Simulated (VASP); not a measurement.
Wanted: the native input for a VASP 6.6.1 run.

```yaml
Task: single point
Functional: PBE
Potentials_or_basis: VASP PAW PBE potentials, release 64 (Mg, O)
Cutoff: 520 eV
k_mesh: 12 × 12 × 1
Occupations: gaussian, width 0.05 eV
Spin: no spin polarisation
Dipole_correction: yes
Further_INCAR_settings: ALGO = Normal; EDIFF = 1e-06; NBANDS = 36; NELMDL = -8
```

The structure of MgO lies in POSCAR:

```
MgO
1.0
    3.0083412162      0.0000000000      0.0000000000
    0.0000000000      3.0083412162      0.0000000000
    0.0000000000      0.0000000000     31.1879923385
Mg O
6 6
Direct
    0.0000000000      0.0000000000      0.1931266496
    0.5000000000      0.5000000000      0.2604127405
    1.0000000000      1.0000000000      0.3287911954
    0.5000000000      0.5000000000      0.3969743113
    1.0000000000      1.0000000000      0.4651795923
    0.5000000000      0.5000000000      0.5335755069
    0.5000000000      0.5000000000      0.1915507624
    0.0000000000      1.0000000000      0.2606764607
    0.5000000000      0.5000000000      0.3287478907
    0.0000000000      1.0000000000      0.3969777735
    0.5000000000      0.5000000000      0.4651965520
    0.0000000000      0.0000000000      0.5333679970
```

One way to write it, as run:

INCAR

```
SYSTEM = MgO
ALGO = Normal ; DIPOL = 0.5 0.5 0.363
EDIFF = 1E-6 ; ENCUT = 520
GGA = PE ; GGA_COMPAT = .FALSE.
IDIPOL = 3 ; ISIF = 2
ISMEAR = 0 ; LASPH = .TRUE.
LCHARG = .FALSE. ; LDIPOL = .TRUE.
LREAL = .FALSE. ; LWAVE = .FALSE.
NBANDS = 36 ; NELM = 120
NELMDL = -8 ; PREC = Accurate
SIGMA = 0.05
```

KPOINTS

```
k-points
0
G
  12 12 1
  0 0 0
```

Potentials or basis: VASP PAW PBE potentials, release 64 (Mg, O).

Command:

```bash
$ cat potpaw_PBE.64/Mg/POTCAR potpaw_PBE.64/O/POTCAR > POTCAR
$ mpirun -np 1 vasp_std > vasp.out
```

Results of the run:

```
Largest force          : 0.537 eV/Å
Band gap on the k mesh : 3.24 eV
```

Wall time 16 min on 1 thread of Oxide Virtual Turin-like Processor, on a shared host, peak memory 0.45 GiB.
